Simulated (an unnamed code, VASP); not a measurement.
## Two plane-wave programs on Te2Mo

The input INCAR:

```
SYSTEM = Te2Mo
ALGO = Normal
EDIFF = 1E-6
ENCUT = 500
GGA = PE
GGA_COMPAT = .FALSE.
ISIF = 2
ISMEAR = 0
ISPIN = 2
IVDW = 12
LASPH = .TRUE.
LCHARG = .FALSE.
LMAXMIX = 4
LORBIT = 11
LREAL = .FALSE.
LWAVE = .FALSE.
MAGMOM = 0 0 0 0 2 -2
NBANDS = 39
NELM = 200
PREC = Accurate
SIGMA = 0.05
```

Contents of KPOINTS:

```
k-points
0
G
  10 10 2
  0 0 0
```

POSCAR

```
Te2Mo
1.0
    3.4964340951      0.0000000000      0.0000000000
   -1.7482170476      3.0280007490      0.0000000000
    0.0000000000      0.0000000000     13.7011346687
Te Mo
4 2
Direct
    0.3333333333      0.6666666667      0.6173445263
    0.6666666667      0.3333333333      0.1173445263
    0.3333333333      0.6666666667      0.8826554737
    0.6666666667      0.3333333333      0.3826554737
    0.3333333333      0.6666666667      0.2500000000
    0.6666666667      0.3333333333      0.7500000000
```

Input for the unnamed code:

```yaml
crystal:
  lattice:
    - [3.4964340951, 0.0, 0.0]
    - [-1.7482170476, 3.028000749, 0.0]
    - [0.0, 0.0, 13.7011346687]
  atoms:
    - { symbol: Te, position: [0.3333333333, 0.6666666667, 0.6173445263] }
    - { symbol: Te, position: [0.6666666667, 0.3333333333, 0.1173445263] }
    - { symbol: Te, position: [0.3333333333, 0.6666666667, 0.8826554737] }
    - { symbol: Te, position: [0.6666666667, 0.3333333333, 0.3826554737] }
    - { symbol: Mo, position: [0.3333333333, 0.6666666667, 0.25], spin: 2.0 }
    - { symbol: Mo, position: [0.6666666667, 0.3333333333, 0.75], spin: -2.0 }
basis:
  ecutwfc: 420
  ecutrho_ratio: 4
kpoints:
  mp_grid: { grid: [10, 10, 2] }
hamiltonian:
  xc: pbe
  dispersion: d3bj
scf:
  occupations: { method: gaussian, width: 0.05 }
  lower_state_search: "off"
output:
  forces: true
  stress: true
  eigenvalues: true
  populations: true
magnetization:
  spin_polarized: true
```

Alike in both runs: task single point; functional PBE; dispersion D3(BJ); k mesh 10 × 10 × 2; occupations gaussian, width 0.05 eV; collinear spin.

```csv
,VASP,unnamed code
version,VASP 6.6.1,unnamed code
potentials or method,"VASP PAW PBE potentials, release 64 (Te, Mo_sv)","scalar-relativistic, plane waves, PAW"
plane-wave cutoff (eV),500,420
valence electrons in the cell,52,92
```

The unnamed code gave:

| Quantity | Value |
| --- | --- |
| gap on the k mesh at the Fermi level (eV) | 0.60 |
| least direct gap on the mesh (eV) | 1.16 |
| pressure (GPa) | 0.0 |
| rms of the force components (eV/Å) | 0.002 |
| net moment per atom (μB) | 0.00 |

Problem. What did VASP give for the same quantities?

Solution. gap on the k mesh at the Fermi level (eV): 0.59; least direct gap on the mesh (eV): 1.16; pressure (GPa): 0.0; rms of the force components (eV/Å): 0.005; net moment per atom (μB): 0.00.

Atom by atom the forces differ by 0.007 eV/Å (rms over components). VASP's potentials hold 52 valence electrons a cell and the unnamed code's 92, so a difference there can come from the potentials and not from the codes. The unnamed code's warnings: seeded moment not kept.

Spin-orbit coupling is off throughout.

Time and hardware:

|  | unnamed code | VASP |
| --- | --- | --- |
| wall time | 30 s | not given |
| run on | 4 threads | 1 core |
| processor | Intel Xeon at 2.7 GHz | Intel Xeon 8259CL |
| launch command | `dft run input.yaml --threads 4 --pin off --max-ram 10240MiB --backend cpu --events-out ev --progress --plain --runs-dir out` | `mpirun -np 1 vasp_std > vasp.out` |

Each time is that of a single run on a host shared with other jobs, which can slow it. A time includes anything else that the run computed. The unnamed code was a development build. These times show the scale of the cost.
